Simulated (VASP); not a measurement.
# BN (F-43m) in VASP: further runs, part 2 of 2

VASP 6.6.1. Earlier steps stand in the parts before.

## Step 5: Relaxation of cell and atoms, r2SCAN, target pressure 162 GPa, at which the enthalpy is minimised

This run uses another cell than the first one, of 5.91 Å³/atom.

POSCAR reads:

```
BN
1.0
    0.0000000000      1.8075000000      1.8075000000
    1.8075000000      0.0000000000      1.8075000000
    1.8075000000      1.8075000000      0.0000000000
B N
1 1
Direct
    0.0000000000      0.0000000000      0.0000000000
    0.2500000000      0.2500000000      0.2500000000
```

INCAR.step1 reads:

```
PREC = Accurate
ENCUT = 660
ISMEAR = 0
SIGMA = 0.1
LREAL = F
LASPH = T
NELM = 120
GGA = PE
ALGO = Normal
EDIFF = 1E-5
LWAVE = T
LCHARG = F
GGA_COMPAT = F
IBRION = 2
ISIF = 3
EDIFFG = -0.005
NELMIN = 4
NSW = 100
```

INCAR.step2 reads:

```
PREC = Accurate
ENCUT = 660
EDIFF = 1E-7
ISMEAR = 0
SIGMA = 0.1
LREAL = F
LASPH = T
NELM = 120
ALGO = Normal
ISIF = 3
LWAVE = F
LCHARG = F
METAGGA = R2SCAN
LMIXTAU = T
IBRION = 2
NSW = 80
EDIFFG = -0.05
PSTRESS = 1620.0
ISTART = 1
GGA_COMPAT = F
NELMIN = 4
```

KPOINTS reads:

```
Automatic mesh
0
Gamma
  10 10 10
```

Potentials or basis: VASP PAW PBE potentials, release 64 (B, N).

The run is started by

```console
$ cat potpaw_PBE.64/B/POTCAR potpaw_PBE.64/N/POTCAR > POTCAR
$ cp INCAR.step1 INCAR
$ mpirun -np 1 vasp_std > vasp.out
$ cp INCAR.step2 INCAR
$ mpirun -np 1 vasp_std > vasp.out
```

OUTCAR:

```text
PREC = Accurate
   ENCUT = 660
   EDIFF = 1E-7
   ISMEAR = 0
   LREAL = F
   LASPH = T
   NELM = 120
   ISIF = 3
   METAGGA = R2SCAN
   IBRION = 2
   NSW = 80
   EDIFFG = -0.05
   PSTRESS = 1620.0
   ISTART = 1
   NELMIN = 4

 ion  position               nearest neighbor table
   1  0.000  0.000  0.000-   2 1.57   2 1.57   2 1.57   2 1.57
   2  0.250  0.250  0.250-   1 1.57   1 1.57   1 1.57   1 1.57

  LATTYP: Found a face centered cubic cell.
 ALAT       =     3.6150000000

  Lattice vectors:

 A1 = (   0.0000000000,   1.8075000000,   1.8075000000)
 A2 = (   1.8075000000,   0.0000000000,   1.8075000000)
 A3 = (   1.8075000000,   1.8075000000,   0.0000000000)

Analysis of symmetry for initial positions (statically):
=====================================================================
 Subroutine PRICEL returns:
 Original cell was already a primitive cell.

 Routine SETGRP: Setting up the symmetry group for a
 face centered cubic supercell.

 Subroutine GETGRP returns: Found 24 space group operations
 (whereof 24 operations were pure point group operations)
 out of a pool of 48 trial point group operations.

The static configuration has the point symmetry T_d .

Analysis of symmetry for dynamics (positions and initial velocities):
=====================================================================
 Subroutine PRICEL returns:
 Original cell was already a primitive cell.

 Routine SETGRP: Setting up the symmetry group for a
 face centered cubic supercell.

 Subroutine GETGRP returns: Found 24 space group operations
 (whereof 24 operations were pure point group operations)
 out of a pool of 48 trial point group operations.

The dynamic configuration has the point symmetry T_d .

 Subroutine INISYM returns: Found 24 space group operations
 (whereof 24 operations are pure point group operations),
 and found     1 'primitive' translations

----------------------------------------------------------------------------------------

                                     Primitive cell

  volume of cell :      11.8104

  direct lattice vectors                    reciprocal lattice vectors
     0.000000000  1.807500000  1.807500000    -0.276625173  0.276625173  0.276625173
     1.807500000  0.000000000  1.807500000     0.276625173 -0.276625173  0.276625173
     1.807500000  1.807500000  0.000000000     0.276625173  0.276625173 -0.276625173

  length of vectors
     2.556191014  2.556191014  2.556191014     0.479128854  0.479128854  0.479128854

  position of ions in fractional coordinates (direct lattice)
     0.000000000  0.000000000  0.000000000
     0.250000000  0.250000000  0.250000000

  ion indices of the primitive-cell ions
   primitive index   ion index
                 1           1
                 2           2

----------------------------------------------------------------------------------------

 KPOINTS: Automatic mesh

Automatic generation of k-mesh.
 Grid dimensions read from file:
 generate k-points for:   10   10   10

 Generating k-lattice:

  Cartesian coordinates                     Fractional coordinates (reciprocal lattice)
    -0.027662517  0.027662517  0.027662517     0.100000000  0.000000000  0.000000000
     0.027662517 -0.027662517  0.027662517     0.000000000  0.100000000  0.000000000
     0.027662517  0.027662517 -0.027662517     0.000000000  0.000000000  0.100000000

  Length of vectors
     0.047912885  0.047912885  0.047912885

  Shift w.r.t. Gamma in fractional coordinates (k-lattice)
     0.000000000  0.000000000  0.000000000

 Subroutine IBZKPT returns following result:
 ===========================================

 Found     47 irreducible k-points:

 Following reciprocal coordinates:
            Coordinates               Weight
  0.000000  0.000000  0.000000      1.000000
  0.100000  0.000000  0.000000      8.000000
  0.200000  0.000000  0.000000      8.000000
  0.300000  0.000000  0.000000      8.000000
  0.400000  0.000000  0.000000      8.000000
  0.500000  0.000000  0.000000      4.000000
[... 16 lines left out ...]
  0.300000  0.300000  0.000000      6.000000
  0.400000  0.300000  0.000000     24.000000
 [... further k-points ...]
   k-points           NKPTS =     47   k-points in BZ     NKDIM =     47   number of bands    NBANDS=      8
   number of dos      NEDOS =    301   number of ions     NIONS =      2
   total plane-waves  NPLWV =  13824
   dimension x,y,z NGX =    24 NGY =   24 NGZ =   24
   dimension x,y,z NGXF=    48 NGYF=   48 NGZF=   48
   ions per type =               1   1
   NGX,Y,Z   is equivalent  to a cutoff of  15.61, 15.61, 15.61 a.u.
   NGXF,Y,Z  is equivalent  to a cutoff of  31.22, 31.22, 31.22 a.u.
 SYSTEM =  unknown system
   PREC   = accura    normal or accurate (medium, high low for compatibility)
   ISTART =      1    job   : 0-new  1-cont  2-samecut
   ICHARG =      0    charge: 1-file 2-atom 10-const
   ISPIN  =      1    spin polarized calculation?
   LNONCOLLINEAR =      F non collinear calculations
   LSORBIT =      F    spin-orbit coupling
   LASPH  =      T    aspherical Exc in radial PAW
   ENCUT  =  660.0 eV  48.51 Ry    6.96 a.u.   5.35  5.35  5.35*2*pi/ulx,y,z
   NELM   =    120;   NELMIN=  4; NELMDL=  0     # of ELM steps
   EDIFF  = 0.1E-06   stopping-criterion for ELM
   LREAL  =      F    real-space projection
   EDIFFG = -.5E-01   stopping-criterion for IOM
   NSW    =     80    number of steps for IOM
   IBRION =      2    ionic relax: 0-MD 1-quasi-New 2-CG
   NFREE  =      1    steps in history (QN), initial steepest desc. (CG)
   ISIF   =      3    stress and relaxation
   ISYM   =      2    0-nonsym 1-usesym 2-fastsym
   POTIM  = 0.5000    time-step for ionic-motion
   TEBEG  =    0.0;   TEEND  =   0.0 temperature during run
   PSTRESS= 1620.0 pullay stress
   NELECT =       8.0000    total number of electrons
   NUPDOWN=      -1.0000    fix difference up-down
   EMIN   =  10.00;   EMAX   =-10.00  energy-range for DOS
   EFERMI =   0.00;   METHOD = LEGACY
   ISMEAR =     0;   SIGMA  =   0.10  broadening in eV -4-tet -1-fermi 0-gaus
   EFERMI_NEDOS =   21; number of points for ismear=-14 and -15
   IALGO  =     38    algorithm
   IMIX   =      4    mixing-type and parameters
     AMIX     =   0.40;   BMIX     =  1.00
     AMIX_MAG =   1.60;   BMIX_MAG =  1.00
  volume/ion in A,a.u.               =       5.91        39.85
  Fermi-wavevector in a.u.,A,eV,Ry     =   1.437749  2.716952 28.124920  2.067123
  Thomas-Fermi vector in A             =   2.556793
   LORBIT       =      0    0 simple, 1 ext, 2 COOP (PROOUT), +10 PAW based schemes
   METAGGA = R2SCAN    functional components
   LHFCALC =     F    Hartree Fock is set to
   AEXX    =    0.0000 exact exchange contribution
   IVDW    =     0    specifies the selected vdW correction
   LEPSILON=     F    determine dielectric tensor
   LRPA    =     F    only Hartree local field effects (RPA)
 conjugate gradient relaxation of ions
 non-spin polarized calculation
 Gauss-broadening in eV      SIGMA  =   0.10
  energy-cutoff  :      660.00
  volume of cell :       11.81
 maximum number of plane-waves:       469
 NGX is ok and might be reduce to    24

--------------------------------------- Ionic step        1  -------------------------------------------

 number of electron       8.0000000 magnetization

 Free energy of the ion-electron system (eV)
  ---------------------------------------------------
  ext. energy  EPLUGINS =         0.00000000
  ---------------------------------------------------
  free energy    TOTEN  =       -19.17494694 eV

  energy without entropy =      -19.17494694  energy(sigma->0) =      -19.17494694

 E-fermi :   7.7139     XC(G=0): -13.6460

 val. band max:        7.2416227071   @ k =   0.0000   0.0000   0.0000
 cond. band min:      12.2181388295   @ k =   0.5000   0.5000   0.0000
 fundamental gap:      4.9765161224
 Fermi energy:         7.7138821286

 k-point     1 :       0.0000    0.0000    0.0000
  band No.  band energies     occupation
      1     -14.0492      2.00000
      2       7.2416      2.00000
      3       7.2416      2.00000
      4       7.2416      2.00000
      5      16.7678      0.00000
      6      16.7678      0.00000
      7      16.7678      0.00000
      8      18.3052      0.00000
[... 402 lines left out ...]
  enthalpy is  TOTEN    =        -8.8348010231 eV   P V=        9.4898077139

--------------------------------------- Ionic step        5  -------------------------------------------

 number of electron       7.9999999 magnetization

 Free energy of the ion-electron system (eV)
  ---------------------------------------------------
  ext. energy  EPLUGINS =         0.00000000
  ---------------------------------------------------
  free energy    TOTEN  =       -18.05063325 eV

  energy without entropy =      -18.05063325  energy(sigma->0) =      -18.05063325

 E-fermi :  11.3087     XC(G=0): -15.0972

 val. band max:       10.8296049289   @ k =   0.0000   0.0000   0.0000
 cond. band min:      16.0798853970   @ k =   0.5000   0.5000   0.0000
 fundamental gap:      5.2502804682
 Fermi energy:        11.3086514209

 k-point     1 :       0.0000    0.0000    0.0000
  band No.  band energies     occupation
      1     -13.8338      2.00000
      2      10.8296      2.00000
      3      10.8296      2.00000
      4      10.8296      2.00000
      5      21.6395      0.00000
      6      21.6395      0.00000
      7      21.6395      0.00000
      8      26.7573      0.00000
[... 282 lines left out ...]
  FREE ENERGIE OF THE ION-ELECTRON SYSTEM (eV)
  ---------------------------------------------------
  free  energy   TOTEN  =       -18.0506332520 eV

  energy  without entropy=      -18.0506332520  energy(sigma->0) =      -18.05063325

  enthalpy is  TOTEN    =        -8.8598986787 eV   P V=        9.1907345733

 reached required accuracy - stopping structural energy minimisation
```

Run time: 2 min. Hardware: 1 thread of Intel Xeon 8481C, shared host; peak memory 0.14 GiB.

Results:

```yaml
Free_energy: -18.0506 eV
Relaxed_volume: 4.54 Å³/atom
Relaxed_cell: a = 2.343 Å, b = 2.343 Å, c = 2.343 Å, α = 60.00°, β = 60.00°, γ = 60.00°
Space_group_after_relaxing_to_0.1_Å: F-43m (No. 216)
Energy_change_on_relaxing_the_run_minimises_the_enthalpy: +562.2 meV/atom
Ionic_steps: 5
Pressure_after_relaxing: 162.6 GPa
Band_gap_on_the_k_mesh: 5.25 eV (least direct gap 10.81 eV)
```

Step by step:
```
step  energy change (eV)  largest force (eV/Å)  pressure (GPa)  volume (Å³)
   1              0.0000                0.0000           -0.54        11.81
   2             25.5817                0.0000         2383.29         4.24
   3              0.5397                0.0000          100.48         9.81
   4              0.8503                0.0000          134.80         9.39
   5              1.1243                0.0000          162.63         9.09
```

Final structure:
```
CELL_PARAMETERS angstrom
0.00000 1.65643 1.65643
1.65643 0.00000 1.65643
1.65643 1.65643 0.00000
ATOMIC_POSITIONS crystal
B 0.00000 0.00000 0.00000
N 0.25000 0.25000 0.25000
```

Caveat: the cell is relaxed towards a set pressure, so the run minimises the enthalpy, not the energy; the volume moved by over 15 % at a fixed basis, so the end points are rough; the PAW data sets were made with another functional, which shifts forces and pressure a little.

## Step 6: Summary

| task | cell | k mesh | smearing | gap on the mesh (eV) | pressure (GPa) |
| --- | --- | --- | --- | --- | --- |
| relaxation of cell and atoms | relaxed to 51.9 GPa from a = 2.462 Å, angles 60.0°, 2 atoms | 10 × 10 × 10 | gaussian 0.1 eV | 5.10 | 51.9 |
| single point | a = 2.341 Å, angles 60.0°, 2 atoms | 12 × 12 × 12 | gaussian 0.01 eV | 5.25 | 164.5 |
| relaxation of cell and atoms | relaxed to 162 GPa from a = 2.341 Å, angles 60.0°, 2 atoms | 10 × 10 × 10 | gaussian 0.1 eV | 5.25 | 162.0 |
| relaxation of cell and atoms | relaxed to 162 GPa from a = 2.556 Å, angles 60.0°, 2 atoms | 10 × 10 × 10 | gaussian 0.1 eV | 5.25 | 162.6 |

Alike in all rows: level r2SCAN; potentials or basis VASP PAW PBE potentials, release 64 (B, N); no spin polarisation; cutoff (eV) 660.

Caveats: the PAW data sets were made with another functional, which shifts forces and pressure a little; the cell is relaxed towards a set pressure, so the run minimises the enthalpy, not the energy (at least some runs); the cell stands under pressure (at least some runs); the volume moved by over 15 % at a fixed basis, so the end points are rough (at least some runs).

Total energies depend on the potentials used, so only differences within one code and one set of settings carry meaning.
